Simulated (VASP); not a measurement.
# Ru: electric field gradients with PBE

Crystal: Ru.

```
Ru
1.0
     0.00000    2.75467    2.67245
     2.75467    0.00000    2.67245
     2.75467    2.75467    0.00000
Ru
2
Direct
  0.00000 0.00000 0.00000
  0.25000 0.25000 0.25000
```

This cell differs from its parent crystal: z stretched by -2 % at fixed volume.

| Quantity | Value |
| --- | --- |
| Program | VASP 6.6.1 |
| Task | electric field gradients |
| Functional | PBE |
| Potentials or basis | VASP PAW PBE potentials, release 64 (Ru_pv) |
| Cutoff | 520 eV |
| k mesh | 10 × 10 × 10 |
| Occupations | fermi-dirac, width 0.03 eV |
| Spin | no spin polarisation |
| Dipole correction | no |
| Further INCAR settings | ALGO = Normal; EDIFF = 1e-08; NBANDS = 21 |

```yaml
Pressure: 0.2 GPa
Band_gap_on_the_k_mesh: zero (band 14 reaches 7.49 eV, above the bottom of band 15 at 6.57 eV)
```

Stress tensor (GPa, compression positive):
```
0.02 0.00 0.00
0.00 0.02 0.00
0.00 0.00 0.44
```

Levels at points of the mesh, in eV from the Fermi level:
| k point | band 11 | band 12 | band 13 | band 14 | band 15 | band 16 | band 17 | band 18 |
| --- | --- | --- | --- | --- | --- | --- | --- | --- |
| (0.00, 0.00, 0.00) | -3.16 | -3.16 | -0.54 | -0.54 | -0.33 | 1.78 | 1.89 | 10.91 |
| (0.50, 0.00, 0.00) | -3.34 | -3.18 | -0.37 | 0.22 | 0.22 | 1.29 | 1.49 | 3.06 |
| (0.50, 0.50, 0.00) | -1.39 | -1.39 | -1.27 | -1.27 | 1.55 | 1.55 | 3.53 | 3.53 |
| (0.50, 0.00, 0.50) | -1.44 | -1.44 | -1.18 | -1.18 | 1.74 | 1.74 | 3.28 | 3.28 |

Electric field gradients, principal values (V/Å²):
```
atom   least  middle  greatest (by size)
1 Ru  -2.101  -2.102               4.203
2 Ru  -2.101  -2.102               4.203
```

Wall time 52 s on 1 thread of AMD EPYC 9R45 96-Core Processor (Zen 5), on a shared host, peak memory 0.18 GiB.

Caveat: without QUAD_EFG the Cq values of the log hold for a quadrupole moment of 1 mb, not for the nuclei.
